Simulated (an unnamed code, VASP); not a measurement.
GaN: VASP beside the unnamed code

Contents of POSCAR:

```
GaN
1.0
    3.2468123637      0.0000000000      0.0000000000
   -1.6234061818      2.8118219883      0.0000000000
    0.0000000000      0.0000000000      5.2872977339
Ga N
2 2
Direct
    0.3333333333      0.6666666667     -0.0009714342
    0.6666666667      0.3333333333      0.4990285658
    0.3333333333      0.6666666667      0.3759714342
    0.6666666667      0.3333333333      0.8759714342
```

The input INCAR.step1:

```
PREC = Accurate
ENCUT = 520
ISMEAR = 0
SIGMA = 0.01
LREAL = F
LASPH = T
NELM = 150
MAGMOM = 0 0 0 0 0 0 0 0 0 0 0 0
LSORBIT = T
GGA_COMPAT = F
NBANDS = 50
GGA = PE
ALGO = Normal
EDIFF = 1E-4
LWAVE = T
LCHARG = F
```

The input INCAR.step2:

```
PREC = Accurate
ENCUT = 520
EDIFF = 1E-6
ISMEAR = 0
SIGMA = 0.01
LREAL = F
LASPH = T
NELM = 150
ALGO = Normal
ISIF = 2
LWAVE = F
LCHARG = F
MAGMOM = 0 0 0 0 0 0 0 0 0 0 0 0
LORBIT = 11
LSORBIT = T
GGA_COMPAT = F
LORBMOM = T
METAGGA = R2SCAN
LMIXTAU = T
NBANDS = 50
ISTART = 1
```

The input KPOINTS:

```
Automatic mesh
0
Gamma
  12 12 6
```

Input for the unnamed code:

```yaml
crystal:
  lattice:
    - [3.2468123637, 0.0, 0.0]
    - [-1.6234061818, 2.8118219883, 0.0]
    - [0.0, 0.0, 5.2872977339]
  atoms:
    - { symbol: Ga, position: [0.3333333333, 0.6666666667, -0.0009714342] }
    - { symbol: Ga, position: [0.6666666667, 0.3333333333, 0.4990285658] }
    - { symbol: "N", position: [0.3333333333, 0.6666666667, 0.3759714342] }
    - { symbol: "N", position: [0.6666666667, 0.3333333333, 0.8759714342] }
kpoints:
  mp_grid: { grid: [12, 12, 6] }
  band_path:
    path:
      - [0.0, 0.0, 0.0]
      - [0.5, 0.0, 0.0]
      - [0.3333333333, 0.3333333333, 0.0]
      - [0.0, 0.0, 0.5]
      - [0.5, 0.0, 0.5]
      - [0.3333333333, 0.3333333333, 0.5]
    npoints: 1
hamiltonian:
  xc: r2scan
scf:
  occupations: { method: fixed }
  n_extra_bands: 10
magnetization:
  noncollinear: true
  spin_orbit: true
output:
  forces: true
  stress: true
  eigenvalues: true
  write_density: true
  write_potential: true
  elf: true
  volumetric_format: npy
```

Change from the starting cell: hydrostatic strain +2.0%.

Alike in both runs: task single point; functional r2SCAN; k mesh 12 × 12 × 6; non-collinear spin, spin-orbit coupling.

```csv
,VASP,unnamed code
version,VASP 6.6.1,unnamed code
potentials or method,"VASP PAW PBE potentials, release 64 (Ga_d, N)","plane waves, PAW"
plane-wave cutoff (eV),520,500
occupations,"gaussian, width 0.01 eV",fixed
valence electrons in the cell,36,36
```

The unnamed code gave:

| Property | Result |
| --- | --- |
| pressure (GPa) | -10.3 |
| traceless stress, the component that is largest in VASP (GPa) | 0.03 |

Which values does VASP return?

Pressure (GPa): -9.4; traceless stress, the component that is largest in VASP (GPa): 0.06.

VASP's potentials were made for PBE, not for r2SCAN.

Run times:

|  | VASP | unnamed code |
| --- | --- | --- |
| wall time | not given | 23 s |
| run on | 1 core | 2 threads |
| processor | virtual AMD Turin | AMD EPYC 7R13 (Zen 3) |
| GPUs | none | 1 NVIDIA H100 GPU |
| launch command | `mpirun -np 1 vasp_ncl > vasp.out` | not recorded |

Each time is that of a single run on a host shared with other jobs, which can slow it. A run may also have computed things that aren't shown. The unnamed code was a development build. These times show the scale of the cost.
